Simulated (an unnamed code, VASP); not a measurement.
# Two plane-wave programs on BaZrO3

Contents of INCAR:

```
  ALGO = Normal
  EDIFF = 1E-6
  EDIFFG = -0.01
  ENCUT = 600
  GGA = PS
  IBRION = 2
  ISIF = 3
  ISMEAR = -1
  LASPH = T
  LCHARG = F
  LDAU = T
  LDAUJ = 0 0 0
  LDAUL = -1 2 -1
  LDAUPRINT = 1
  LDAUTYPE = 2
  LDAUU = 0 6 0
  LMAXMIX = 4
  LREAL = F
  LWAVE = F
  NELM = 150
  NSW = 60
  PREC = Accurate
  SIGMA = 0.05
```

KPOINTS

```
k-points
0
Gamma
  6 6 6
```

Contents of POSCAR:

```
BaZrO3
1.0
    4.1913400000      0.0000000000      0.0000000000
    0.0000000000      4.1913400000      0.0000000000
    0.0000000000      0.0000000000      4.1913400000
Ba Zr O
1 1 3
Direct
    0.0000000000      0.0000000000      0.0000000000
    0.5000000000      0.5000000000      0.5000000000
    0.5000000000      0.5000000000      0.0000000000
    0.5000000000      0.0000000000      0.5000000000
    0.0000000000      0.5000000000      0.5000000000
```

The input input.yaml:

```yaml
crystal:
  lattice:
    - [4.19134, 0.0, 0.0]
    - [0.0, 4.19134, 0.0]
    - [0.0, 0.0, 4.19134]
  atoms:
    - { symbol: Ba, position: [0.0, 0.0, 0.0] }
    - { symbol: Zr, position: [0.5, 0.5, 0.5] }
    - { symbol: O, position: [0.5, 0.5, 0.0] }
    - { symbol: O, position: [0.5, 0.0, 0.5] }
    - { symbol: O, position: [0.0, 0.5, 0.5] }
hamiltonian:
  xc: pbesol
  pseudopotentials: { kind: paw }
  hubbard: { sites: [{ species: Zr, l: d, u_eff: 6.0 }] }
kpoints:
  mp_grid: { grid: [6, 6, 6] }
scf:
  occupations: { method: fermi_dirac, width: 0.05 }
output:
  forces: true
  stress: true
  eigenvalues: true
  write_density: true
  write_potential: true
  elf: true
  volumetric_format: npy
relax:
  f_tol: 0.01
  max_steps: 40
  cell: { stress_tol: 0.05 }
```

Alike in both runs: task relaxation of cell and atoms; functional PBEsol; k mesh 6 × 6 × 6; occupations fermi-dirac, width 0.05 eV; no spin polarisation; Hubbard terms Zr d U = 6.0 eV.

|  | VASP | unnamed code |
| --- | --- | --- |
| version | VASP 6.6.1 | unnamed code |
| potentials or method | VASP PAW PBE potentials, release 64 (Ba_sv, Zr_sv, O) | unnamed-code PAW |
| plane-wave cutoff (eV) | 600 | 420 |
| valence electrons in the cell | 40 | 40 |

VASP gave:

```
gap on the k mesh at the Fermi level, each at its own relaxed structure (eV)  : 3.87
relaxed volume (Å³/atom)                                                      : 15.28
relaxed length of the cell vector where the two differ most in proportion (Å) : 4.243
```

Q: What did the unnamed code give for the same quantities?

A: gap on the k mesh at the Fermi level, each at its own relaxed structure (eV): 4.24; relaxed volume (Å³/atom): 14.90; relaxed length of the cell vector where the two differ most in proportion (Å): 4.208.

VASP's potentials were made for PBE, not for PBEsol. The programs project onto different local orbitals, so the same U acts differently, and such runs can settle in different states.

Neither program's run includes spin-orbit coupling. Noted on the unnamed code's run: the plane-wave basis is chosen anew once the cell has moved, so the energies of steps on either side of that aren't comparable.

Cost of the runs:

- unnamed code: 24 s of wall time on 1 thread of an Intel Xeon at 2.3 GHz, started by `dft run input.yaml --threads 1 --pin off --max-ram 3584MiB --backend cpu --events-out ev --progress --plain --runs-dir out`.

Each run was timed once on a host shared with other jobs, which can slow it. The unnamed code's time covers its whole relaxation, of 6 steps. The unnamed code was a development build.
